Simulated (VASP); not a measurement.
Here is a VASP 6.6.1 calculation.

The input INCAR:

```
ALGO = Normal
EDIFF = 1E-6
ENCUT = 520
GGA = PE
ISIF = 2
ISMEAR = 0
ISPIN = 2
LASPH = True
LCHARG = True
LELF = True
LMAXMIX = 4
LORBIT = 11
LREAL = False
LVHAR = True
LWAVE = False
MAGMOM = 1 1 1 1 0
NBANDS = 38
NELM = 150
PREC = Accurate
SIGMA = 0.1
```

Contents of KPOINTS:

```
k-points
0
Gamma
  4 4 4
```

POSCAR

```
Ti4B
1.0
   -2.7008609627      2.7008609627      2.7008609627
    2.7008609627     -2.7008609627      2.7008609627
    2.7008609627      2.7008609627     -2.7008609627
Ti B
4 1
Direct
    0.5000000000      0.5000000000      0.5000000000
    0.0000000000      0.0000000000      0.5000000000
    0.0000000000      0.5000000000      0.0000000000
    0.5000000000      0.0000000000      0.0000000000
    0.0000000000      0.0000000000      0.0000000000
```

Potentials or basis: VASP PAW PBE potentials, release 64 (Ti_sv, B).

Run with:

```bash
$ cat potpaw_PBE.64/Ti_sv/POTCAR potpaw_PBE.64/B/POTCAR > POTCAR
$ mpirun -np 1 vasp_std > vasp.out
```

Question: What does it give for the net moment?

Answer: 1.44 μB per cell.

Question: Predict the pressure.

Answer: 0.6 GPa.

Question: Estimate the site moments.

Answer: Ti +0.28; B -0.00 μB.

Caveat: the k points lie up to 0.41 Å⁻¹ apart.

Run time: the PBE single point behind this (5 atoms in its input) needed 38 s (wall time) on one MPI rank of Intel Xeon Platinum 8559C (Emerald Rapids). The host was shared, so the time is rough.
